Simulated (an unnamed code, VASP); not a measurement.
**MgZn3O4 in VASP and in the unnamed code**

```xyz
8
Lattice="-3.2575 0.0000 0.0000 0.0000 5.6422 0.0000 1.6287 -2.8211 -5.1787" Properties=species:S:1:pos:R:3 pbc="T T T"
Mg    0.0000    1.8807    0.0000
Zn   -1.6287    4.7018    0.0000
Zn   -1.6287    0.9404   -2.5894
Zn    0.0000    3.7614   -2.5894
O    -1.6288   -0.9404   -3.2005
O     0.0000    1.8807   -3.2005
O    -1.6288    0.9404   -0.6111
O     0.0000    3.7614   -0.6111
```

Alike in both runs: task single point; functional LDA; k mesh 6 × 6 × 6; occupations gaussian, width 0.1 eV; no spin polarisation.

```csv
,VASP,unnamed code
version,VASP 6.6.1,unnamed code
potentials or method,"VASP PAW LDA potentials, release 64 (Mg, Zn, O)","scalar-relativistic, plane waves, PAW"
plane-wave cutoff (eV),600,420
valence electrons in the cell,62,70
```

The unnamed code gave:

```
gap on the k mesh at the Fermi level (eV)                     : 1.26
least direct gap on the mesh (eV)                             : 1.26
pressure (GPa)                                                : -6.4
traceless stress, the component that is largest in VASP (GPa) : 0.95
rms of the force components (eV/Å)                            : 0.077
```

**Question.** Which values does VASP return?

**Answer.** gap on the k mesh at the Fermi level (eV): 1.27; least direct gap on the mesh (eV): 1.27; pressure (GPa): -6.2; traceless stress, the component that is largest in VASP (GPa): 0.99; rms of the force components (eV/Å): 0.081.

The unnamed code warns that its potentials were made for another functional, while VASP's fit it. LDA's correlation is that of Perdew and Zunger in VASP and of Perdew and Wang (1992) in the unnamed code. Atom by atom the forces differ by 0.024 eV/Å (rms over components). VASP's potentials hold 62 valence electrons a cell and the unnamed code's 70, so a difference there can come from the potentials and not from the codes.

Run times:

|  | VASP | unnamed code |
| --- | --- | --- |
| wall time | not given | 4.2 s |
| run on | 1 core | 8 threads |
| processor | virtual AMD Turin | Intel Xeon Platinum 8375C (Ice Lake) |
| launch command | `mpirun -np 1 vasp_std > vasp.out` | `dft run input.yaml --threads 8 --pin off --max-ram 22528MiB --backend cpu --events-out ev --progress --plain --runs-dir out` |

Each run was timed once on a shared host, so it is rough. A time includes anything else that the run computed. The unnamed code was a development build. These times show the scale of the cost.
